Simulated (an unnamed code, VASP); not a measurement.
Ca3F: VASP beside the unnamed code

Contents of INCAR:

```
ALGO     = Normal         # electronic algorithm
EDIFF    = 1E-6           # SCF threshold, eV
EDIFFG   = -0.04          # ionic threshold
ENCUT    = 600            # plane-wave cutoff, eV
GGA      = PE             # functional
IBRION   = 2              # ionic algorithm
ISIF     = 3              # what is computed and relaxed
ISMEAR   = 0              # smearing method
LASPH    = T              # aspherical terms in the spheres
LCHARG   = F              # write CHGCAR
LREAL    = F              # projectors in reciprocal space
LWAVE    = F              # write WAVECAR
NELM     = 80             # most SCF steps
NSW      = 90             # ionic steps
PREC     = Accurate       # precision mode
SIGMA    = 0.1            # smearing width, eV
```

File KPOINTS:

```
k-points
0
Gamma
  4 4 4
```

The input POSCAR:

```
Ca3F
1.0
    4.5144928071      0.0000000000      0.0000000000
    0.0000000000      4.5144928071      0.0000000000
    0.0000000000      0.0000000000      4.4680901221
Ca F
3 1
Direct
    0.0000000000      0.5000000000      0.5000000000
    0.5000000000      0.0000000000      0.5000000000
    0.5000000000      0.5000000000      0.0000000000
    0.0000000000      0.0000000000      0.0000000000
```

Input for the unnamed code:

```yaml
crystal:
  lattice:
    - [4.5144928071, 0.0, 0.0]
    - [0.0, 4.5144928071, 0.0]
    - [0.0, 0.0, 4.4680901221]
  atoms:
    - { symbol: Ca, position: [0.0, 0.5, 0.5] }
    - { symbol: Ca, position: [0.5, 0.0, 0.5] }
    - { symbol: Ca, position: [0.5, 0.5, 0.0] }
    - { symbol: F, position: [0.0, 0.0, 0.0] }
basis:
  ecutwfc: 420
kpoints:
  mp_grid: { grid: [4, 4, 4] }
hamiltonian:
  xc: pbe
scf:
  occupations: { method: gaussian, width: 0.1 }
  lower_state_search: "off"
output:
  forces: true
  stress: true
  eigenvalues: true
relax:
  adjacent_minimum: "off"
  f_tol: 0.04
  max_steps: 70
  cell: { stress_tol: 0.4 }
```

Alike in both runs: task relaxation of cell and atoms; functional PBE; k mesh 4 × 4 × 4; occupations gaussian, width 0.1 eV; no spin polarisation.

|  | VASP | unnamed code |
| --- | --- | --- |
| version | VASP 6.6.1 | unnamed code |
| potentials or method | VASP PAW PBE potentials, release 64 (Ca_sv, F), cutoff 600 eV | scalar-relativistic, plane waves, PAW |
| valence electrons in the cell | 37 | 37 |

The unnamed code gave:

| Item | Value |
| --- | --- |
| gap on the k mesh at the Fermi level, each at its own relaxed structure (eV) | none |
| relaxed volume (Å³/atom) | 35.05 |
| relaxed cell length with the largest relative difference (Å) | 5.972 |

Problem. Which values does VASP return?

Solution. gap on the k mesh at the Fermi level, each at its own relaxed structure (eV): none; relaxed volume (Å³/atom): 32.83; relaxed cell length with the largest relative difference (Å): 5.722.

A gap of «none» marks a metal or a gap that the smearing closes. One of these differences is far larger than is usual between the two programs; its cause wasn't traced.

Noted on VASP's run: the volume moved by over 15 %.

Time and hardware:

|  | VASP | unnamed code |
| --- | --- | --- |
| wall time | not given | 45 s |
| run on | 1 core | 1 thread |
| processor | Intel Xeon 6975P-C (Granite Rapids) | Arm Neoverse V2 |
| launch command | `mpirun -np 1 vasp_std > vasp.out` | `dft run input.yaml --threads 1 --pin off --max-ram 2560MiB --backend cpu --events-out ev --progress --plain --runs-dir out` |

Each run was timed once on a host shared with other jobs, which can slow it. The unnamed code's time covers its whole relaxation, of 17 steps. The unnamed code was a development build.
